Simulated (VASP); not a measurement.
# Si2Ge3 (P-4m2) in VASP: single point with PBE

Aim: the single point of Si2Ge3 with PBE.

All numbers are computed with VASP 6.6.1; they aren't measurements. Logs are shortened: lines on timing, memory, paths and dates and some standing lists are left out, and cuts for length are marked.

### Step 1. The cell of the first run

It takes space group P-4m2 (No. 115, tetragonal). Conventional cell: a = 3.780 Å, b = 3.780 Å, c = 6.621 Å, α = 90.00°, β = 90.00°, γ = 90.00°. Within 3.4 Å of Si (site symmetry 2mm) lie 7 Ge at 2.56 to 2.70 Å. Within 3.5 Å of Ge (site symmetry -4m2) lie 4 Si at 2.63 Å and 4 Ge at 2.92 Å. Ge (site symmetry 2mm) has 5 Si at 2.56 to 2.70 Å and 6 Ge at 2.92 to 3.44 Å within 3.5 Å.

The cell was generated, and may not be a known phase.

### Step 2. Single point, PBE

File INCAR:

```
ALGO = Normal ; EDIFF = 1E-6
ENCUT = 500 ; GGA = PE
GGA_COMPAT = F ; ISIF = 2
ISMEAR = 0 ; LASPH = T
LCHARG = T ; LELF = T
LREAL = F ; LVHAR = T
LWAVE = F ; NBANDS = 33
NELM = 120 ; PREC = Accurate
SIGMA = 0.2
```

File KPOINTS:

```
k-points
0
Gamma
  5 5 3
```

File POSCAR:

```
Si2Ge3
1.0
    3.7803612435      0.0000000000      0.0000000000
    0.0000000000      3.7803612435      0.0000000000
    0.0000000000      0.0000000000      6.6210913418
Si Ge
2 3
Direct
    0.5000000000      0.0000000000      0.2760289655
    0.0000000000      0.5000000000      0.7239710345
    0.0000000000      0.0000000000      0.0000000000
    0.5000000000      0.0000000000      0.6630256367
    0.0000000000      0.5000000000      0.3369743633
```

Potentials or basis: VASP PAW PBE potentials, release 64 (Si, Ge_d).

Launch:

```console
$ cat potpaw_PBE.64/Si/POTCAR potpaw_PBE.64/Ge_d/POTCAR > POTCAR
$ mpirun -np 1 vasp_std > vasp.out
```

OUTCAR:

```text
EDIFF = 1E-6
   ENCUT = 500
   GGA = PE
   ISIF = 2
   ISMEAR = 0
   LASPH = T
   LREAL = F
   NELM = 120
   PREC = Accurate

 ion  position               nearest neighbor table
   1  0.500  0.000  0.276-   4 2.56   3 2.63   3 2.63   5 2.70   5 2.70   5 2.70   5 2.70
   2  0.000  0.500  0.724-   5 2.56   3 2.63   3 2.63   4 2.70   4 2.70   4 2.70   4 2.70
   3  0.000  0.000  0.000-   1 2.63   2 2.63   2 2.63   1 2.63
   4  0.500  0.000  0.663-   1 2.56   2 2.70   2 2.70   2 2.70   2 2.70
   5  0.000  0.500  0.337-   2 2.56   1 2.70   1 2.70   1 2.70   1 2.70

  LATTYP: Found a simple tetragonal cell.
 ALAT       =     3.7803612435
 C/A-ratio  =     1.7514440857

  Lattice vectors:

 A1 = (   3.7803612435,   0.0000000000,   0.0000000000)
 A2 = (   0.0000000000,   3.7803612435,   0.0000000000)
 A3 = (   0.0000000000,   0.0000000000,   6.6210913418)

Analysis of symmetry for initial positions (statically):
=====================================================================
 Subroutine PRICEL returns:
 Original cell was already a primitive cell.

 Routine SETGRP: Setting up the symmetry group for a
 simple tetragonal supercell.

 Subroutine GETGRP returns: Found  8 space group operations
 (whereof  8 operations were pure point group operations)
 out of a pool of 16 trial point group operations.

The static configuration has the point symmetry D_2d.

Analysis of symmetry for dynamics (positions and initial velocities):
=====================================================================
 Subroutine PRICEL returns:
 Original cell was already a primitive cell.

 Routine SETGRP: Setting up the symmetry group for a
 simple tetragonal supercell.

 Subroutine GETGRP returns: Found  8 space group operations
 (whereof  8 operations were pure point group operations)
 out of a pool of 16 trial point group operations.

The dynamic configuration has the point symmetry D_2d.

 Subroutine INISYM returns: Found  8 space group operations
 (whereof  8 operations are pure point group operations),
 and found     1 'primitive' translations

----------------------------------------------------------------------------------------

                                     Primitive cell

  volume of cell :      94.6229

  direct lattice vectors                    reciprocal lattice vectors
     3.780361243  0.000000000  0.000000000     0.264524985  0.000000000  0.000000000
     0.000000000  3.780361243  0.000000000     0.000000000  0.264524985  0.000000000
     0.000000000  0.000000000  6.621091342     0.000000000  0.000000000  0.151032503

  length of vectors
     3.780361243  3.780361243  6.621091342     0.264524985  0.264524985  0.151032503

  position of ions in fractional coordinates (direct lattice)
     0.500000000  0.000000000  0.276028965
     0.000000000  0.500000000  0.723971035
     0.000000000  0.000000000  0.000000000
     0.500000000  0.000000000  0.663025637
     0.000000000  0.500000000  0.336974363

  ion indices of the primitive-cell ions
   primitive index   ion index
                 1           1
                 2           2
                 3           3
                 4           4
                 5           5

----------------------------------------------------------------------------------------

 KPOINTS: k-points

Automatic generation of k-mesh.
 Grid dimensions read from file:
 generate k-points for:    5    5    3

 Generating k-lattice:

  Cartesian coordinates                     Fractional coordinates (reciprocal lattice)
     0.052904997  0.000000000  0.000000000     0.200000000  0.000000000  0.000000000
     0.000000000  0.052904997  0.000000000     0.000000000  0.200000000  0.000000000
     0.000000000  0.000000000  0.050344168     0.000000000  0.000000000  0.333333333

  Length of vectors
     0.052904997  0.052904997  0.050344168

  Shift w.r.t. Gamma in fractional coordinates (k-lattice)
     0.000000000  0.000000000  0.000000000

 Subroutine IBZKPT returns following result:
 ===========================================

 Found     12 irreducible k-points:

 Following reciprocal coordinates:
            Coordinates               Weight
  0.000000  0.000000  0.000000      1.000000
  0.200000  0.000000  0.000000      4.000000
  0.400000  0.000000  0.000000      4.000000
  0.200000  0.200000  0.000000      4.000000
  0.400000  0.200000  0.000000      8.000000
  0.400000  0.400000  0.000000      4.000000
  0.000000  0.000000  0.333333      2.000000
  0.200000  0.000000  0.333333      8.000000
  0.400000  0.000000  0.333333      8.000000
  0.200000  0.200000  0.333333      8.000000
  0.400000  0.200000  0.333333     16.000000
  0.400000  0.400000  0.333333      8.000000
   k-points           NKPTS =     12   k-points in BZ     NKDIM =     12   number of bands    NBANDS=     33
   number of dos      NEDOS =    301   number of ions     NIONS =      5
   total plane-waves  NPLWV =  37632
   dimension x,y,z NGX =    28 NGY =   28 NGZ =   48
   dimension x,y,z NGXF=    56 NGYF=   56 NGZF=   96
   ions per type =               2   3
   NGX,Y,Z   is equivalent  to a cutoff of  12.31, 12.31, 12.05 a.u.
   NGXF,Y,Z  is equivalent  to a cutoff of  24.63, 24.63, 24.10 a.u.
 SYSTEM =  unknown system
   PREC   = accura    normal or accurate (medium, high low for compatibility)
   ISTART =      0    job   : 0-new  1-cont  2-samecut
   ICHARG =      2    charge: 1-file 2-atom 10-const
   ISPIN  =      1    spin polarized calculation?
   LNONCOLLINEAR =      F non collinear calculations
   LSORBIT =      F    spin-orbit coupling
   LASPH  =      T    aspherical Exc in radial PAW
   ENCUT  =  500.0 eV  36.75 Ry    6.06 a.u.   6.89  6.89 12.07*2*pi/ulx,y,z
   NELM   =    120;   NELMIN=  2; NELMDL= -5     # of ELM steps
   EDIFF  = 0.1E-05   stopping-criterion for ELM
   LREAL  =      F    real-space projection
   EDIFFG = 0.1E-04   stopping-criterion for IOM
   NSW    =      0    number of steps for IOM
   IBRION =     -1    ionic relax: 0-MD 1-quasi-New 2-CG
   NFREE  =      0    steps in history (QN), initial steepest desc. (CG)
   ISIF   =      2    stress and relaxation
   ISYM   =      2    0-nonsym 1-usesym 2-fastsym
   POTIM  = 0.5000    time-step for ionic-motion
   TEBEG  =    0.0;   TEEND  =   0.0 temperature during run
   PSTRESS=    0.0 pullay stress
   NELECT =      50.0000    total number of electrons
   NUPDOWN=      -1.0000    fix difference up-down
   EMIN   =  10.00;   EMAX   =-10.00  energy-range for DOS
   EFERMI =   0.00;   METHOD = LEGACY
   ISMEAR =     0;   SIGMA  =   0.20  broadening in eV -4-tet -1-fermi 0-gaus
   EFERMI_NEDOS =   21; number of points for ismear=-14 and -15
   IALGO  =     38    algorithm
   IMIX   =      4    mixing-type and parameters
     AMIX     =   0.40;   BMIX     =  1.00
     AMIX_MAG =   1.60;   BMIX_MAG =  1.00
  volume/ion in A,a.u.               =      18.92       127.71
  Fermi-wavevector in a.u.,A,eV,Ry     =   1.323527  2.501103 23.833644  1.751723
  Thomas-Fermi vector in A             =   2.453128
   LORBIT       =      0    0 simple, 1 ext, 2 COOP (PROOUT), +10 PAW based schemes
   GGA     = PE    functional components
   LHFCALC =     F    Hartree Fock is set to
   AEXX    =    0.0000 exact exchange contribution
   IVDW    =     0    specifies the selected vdW correction
   LEPSILON=     F    determine dielectric tensor
   LRPA    =     F    only Hartree local field effects (RPA)
 non-spin polarized calculation
 Gauss-broadening in eV      SIGMA  =   0.20
  energy-cutoff  :      500.00
  volume of cell :       94.62
 maximum number of plane-waves:      2412
 NGX is ok and might be reduce to    28
   NGX = 13   NGY = 13   NGZ = 25

 number of electron      49.9999938 magnetization

 Free energy of the ion-electron system (eV)
  ---------------------------------------------------
  ext. energy  EPLUGINS =         0.00000000
  ---------------------------------------------------
  free energy    TOTEN  =       -22.56846263 eV

  energy without entropy =      -22.52017764  energy(sigma->0) =      -22.54432014

 E-fermi :   6.6688     XC(G=0): -10.6355

 val. band max:        6.6530943056   @ k =   0.4000   0.0000   0.3333
 cond. band min:       6.7758888374   @ k =   0.2000   0.0000   0.0000
 fundamental gap:      0.1227945318
 Fermi energy:         6.6688202730

 k-point     1 :       0.0000    0.0000    0.0000
  band No.  band energies     occupation
      1     -18.0707      2.00000
      2     -18.0707      2.00000
      3     -18.0666      2.00000
      4     -18.0406      2.00000
      5     -18.0147      2.00000
      6     -17.9529      2.00000
[... 25 lines left out ...]
     32      12.7396      0.00000
     33      13.2986      0.00000

 k-point     2 :       0.2000    0.0000    0.0000
  band No.  band energies     occupation
      1     -18.0710      2.00000
      2     -18.0709      2.00000
      3     -18.0650      2.00000
      4     -18.0369      2.00000
      5     -18.0157      2.00000
      6     -17.9508      2.00000
[... 25 lines left out ...]
     32      11.7718      0.00000
     33      11.9353      0.00000

 k-point     3 :       0.4000    0.0000    0.0000
  band No.  band energies     occupation
      1     -18.0712      2.00000
      2     -18.0694      2.00000
      3     -18.0652      2.00000
      4     -18.0303      2.00000
      5     -18.0174      2.00000
      6     -17.9470      2.00000
[... 25 lines left out ...]
     32      10.5219      0.00000
     33      11.2996      0.00000

 k-point     4 :       0.2000    0.2000    0.0000
  band No.  band energies     occupation
      1     -18.0721      2.00000
      2     -18.0698      2.00000
      3     -18.0636      2.00000
      4     -18.0337      2.00000
      5     -18.0169      2.00000
      6     -17.9492      2.00000
[... 25 lines left out ...]
     32      11.6587      0.00000
     33      12.6340      0.00000

 k-point     5 :       0.4000    0.2000    0.0000
  band No.  band energies     occupation
      1     -18.0716      2.00000
      2     -18.0689      2.00000
      3     -18.0635      2.00000
      4     -18.0277      2.00000
      5     -18.0188      2.00000
      6     -17.9476      2.00000
[... 25 lines left out ...]
     32      11.6455      0.00000
     33      12.4291      0.00000

 k-point     6 :       0.4000    0.4000    0.0000
  band No.  band energies     occupation
      1     -18.0698      2.00000
      2     -18.0686      2.00000
      3     -18.0631      2.00000
      4     -18.0227      2.00000
      5     -18.0211      2.00000
      6     -17.9492      2.00000
[... 25 lines left out ...]
     32      12.5237      0.00000
     33      14.0851      0.00000

 k-point     7 :       0.0000    0.0000    0.3333
  band No.  band energies     occupation
      1     -18.0710      2.00000
      2     -18.0710      2.00000
      3     -18.0666      2.00000
      4     -18.0396      2.00000
      5     -18.0146      2.00000
      6     -17.9579      2.00000
[... 25 lines left out ...]
     32      12.6721      0.00000
     33      13.2654      0.00000

 k-point     8 :       0.2000    0.0000    0.3333
  band No.  band energies     occupation
      1     -18.0716      2.00000
      2     -18.0708      2.00000
      3     -18.0649      2.00000
      4     -18.0361      2.00000
      5     -18.0158      2.00000
      6     -17.9550      2.00000
[... 25 lines left out ...]
     32      11.4718      0.00000
     33      11.9437      0.00000

 k-point     9 :       0.4000    0.0000    0.3333
  band No.  band energies     occupation
      1     -18.0706      2.00000
      2     -18.0699      2.00000
      3     -18.0654      2.00000
      4     -18.0299      2.00000
      5     -18.0176      2.00000
      6     -17.9485      2.00000
[... 25 lines left out ...]
     32      11.1723      0.00000
     33      11.3791      0.00000

 k-point    10 :       0.2000    0.2000    0.3333
  band No.  band energies     occupation
      1     -18.0720      2.00000
      2     -18.0703      2.00000
      3     -18.0635      2.00000
      4     -18.0331      2.00000
      5     -18.0170      2.00000
      6     -17.9528      2.00000
[... 25 lines left out ...]
     32      11.5555      0.00000
     33      12.5411      0.00000

 k-point    11 :       0.4000    0.2000    0.3333
  band No.  band energies     occupation
      1     -18.0712      2.00000
      2     -18.0694      2.00000
      3     -18.0636      2.00000
      4     -18.0276      2.00000
      5     -18.0189      2.00000
      6     -17.9481      2.00000
[... 25 lines left out ...]
     32      12.2928      0.00000
     33      12.6120      0.00000

 k-point    12 :       0.4000    0.4000    0.3333
  band No.  band energies     occupation
      1     -18.0700      2.00000
      2     -18.0692      2.00000
      3     -18.0631      2.00000
      4     -18.0231      2.00000
      5     -18.0209      2.00000
      6     -17.9472      2.00000
[... 25 lines left out ...]
     32      14.1611      0.00000
     33      14.7936      0.00000

------------------------ aborting loop because EDIFF is reached ----------------------------------------

  FORCE on cell =-STRESS in cart. coord.  units (eV):
  Direction    XX          YY          ZZ          XY          YZ          ZX
  --------------------------------------------------------------------------------------
  -------------------------------------------------------------------------------------
  Total        0.1830539      0.1830539      0.1332790      0.0000000      0.0000000      0.0000000
  in kB        3.0995128      3.0995128      2.2567127      0.0000000      0.0000000      0.0000000
  external PRESSURE =       2.8185794 kB  Pullay stress =       0.0000000 kB

 VOLUME and BASIS-vectors are now :
 -----------------------------------------------------------------------------
  energy-cutoff  :      500.00
  volume of cell :       94.62
      direct lattice vectors                 reciprocal lattice vectors
     3.780361243  0.000000000  0.000000000     0.264524985  0.000000000  0.000000000
     0.000000000  3.780361243  0.000000000     0.000000000  0.264524985  0.000000000
     0.000000000  0.000000000  6.621091342     0.000000000  0.000000000  0.151032503

 POSITION                                       TOTAL-FORCE (eV/Angst)
 -----------------------------------------------------------------------------------
      1.89018      0.00000      1.82761        -0.000000      0.000000     -0.005090
      0.00000      1.89018      4.79348        -0.000000      0.000000      0.005090
      0.00000      0.00000      0.00000        -0.000000      0.000000      0.000000
      1.89018      0.00000      4.38995         0.000000      0.000000      0.013915
      0.00000      1.89018      2.23114         0.000000      0.000000     -0.013915
 -----------------------------------------------------------------------------------
    total drift:                                0.000000      0.000000     -0.000000

  FREE ENERGIE OF THE ION-ELECTRON SYSTEM (eV)
  ---------------------------------------------------
  free  energy   TOTEN  =       -22.5684626318 eV

  energy  without entropy=      -22.5201776407  energy(sigma->0) =      -22.54432014
```

It took 47 s on 1 thread of Intel Xeon (Emerald Rapids), shared host; peak memory 0.19 GiB.

What came out:

* Free energy: -22.5685 eV
* Pressure: 0.3 GPa
* Largest force: 0.014 eV/Å
* Band gap on the k mesh: zero (bands 25 and 26 overlap by 3.25 eV)

Forces in eV/Å, atoms in the order of the input:
```
Si   0.000  0.000 -0.005
Si   0.000  0.000  0.005
Ge   0.000  0.000  0.000
Ge   0.000  0.000  0.014
Ge   0.000  0.000 -0.014
```

Stress tensor (GPa, compression positive):
```
0.31 0.00 0.00
0.00 0.31 0.00
0.00 0.00 0.23
```

The gap in the log of VASP goes by the Fermi energy; the results here count the filled bands.